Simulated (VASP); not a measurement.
ZrC: single point with PBE

ZrC:

```
CELL_PARAMETERS angstrom
0.00000 2.33500 2.33500
2.33500 0.00000 2.33500
2.33500 2.33500 0.00000
ATOMIC_POSITIONS crystal
Zr 0.00000 0.00000 0.00000
C 0.50000 0.50000 0.50000
```

```json
{
 "Program": "VASP 6.6.1",
 "Task": "single point",
 "Functional": "PBE",
 "Potentials or basis": "VASP PAW PBE potentials, release 64 (Zr_sv, C)",
 "Cutoff": "600 eV",
 "k mesh": "6 × 6 × 6",
 "Occupations": "gaussian, width 0.1 eV",
 "Spin": "no spin polarisation",
 "Dipole correction": "no",
 "Further INCAR settings": "ALGO = Normal; EDIFF = 1e-06; NBANDS = 15"
}
```

The pressure is 6.1 GPa. The band gap on the k mesh is zero (bands 8 and 9 overlap by 1.20 eV).

Levels at points of the mesh, in eV from the Fermi level:
```
           k point  band 4  band 5  band 6  band 7  band 8  band 9  band 10  band 11  band 12  band 13
(0.00, 0.00, 0.00)  -25.67  -11.30    1.01    1.01    1.01    1.16     1.16     1.16     2.93     2.93
(0.50, 0.00, 0.00)  -25.75   -8.13   -5.31   -2.93   -2.93    4.66     4.66     5.52     6.68    10.43
(0.50, 0.50, 0.00)  -25.97  -10.16   -1.96   -1.76    0.15    0.15     4.62     5.86     5.86     8.30
```

It took 10 s on 1 thread of Intel(R) Xeon(R) Processor (Emerald Rapids) (shared host), peak memory 0.16 GiB.

Caveat: the k points lie up to 0.39 Å⁻¹ apart, too coarse for converged energies and pressures of a metal.
